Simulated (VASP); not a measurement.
W: single point with PBE

Crystal: W.

```
W
1.0
    -1.58234    1.58234    1.58234
     1.58234   -1.58234    1.58234
     1.58234    1.58234   -1.58234
W
1
Direct
  0.00000 0.00000 0.00000
```

```
Program                 : VASP 6.6.1
Task                    : single point
Functional              : PBE
Potentials or basis     : VASP PAW PBE potentials, release 64 (W_sv)
Cutoff                  : 400 eV
k mesh                  : 17 × 17 × 17
Occupations             : fermi-dirac, width 0.03 eV
Spin                    : no spin polarisation
Dipole correction       : no
k mesh for the DOS      : 26 × 26 × 26
Occupations for the DOS : tetrahedron
Further INCAR settings  : ALGO = Normal; EDIFF = 1e-06
```

- Valence electrons inside the program's atomic spheres: W 12.10

Levels at points of the mesh, in eV from the Fermi level:
```
           k point  band 3  band 4  band 5  band 6  band 7  band 8  band 9  band 10  band 11
(0.00, 0.00, 0.00)  -37.78  -37.78   -9.67   -1.26   -1.26   -1.26    2.23     2.23    14.49
(0.50, 0.00, 0.00)  -38.20  -37.79   -6.31   -3.60    0.65    2.12    3.10     6.12    11.05
(0.50, 0.50, 0.50)  -38.68  -38.68   -5.87   -5.87    5.13    5.13    5.13     8.22     8.22
```

It took 67 s on 1 thread of Intel Xeon 8481C, with other jobs on the host, peak memory 0.21 GiB.

Caveat: spin-orbit coupling is left out, which moves the levels of the heavy elements.
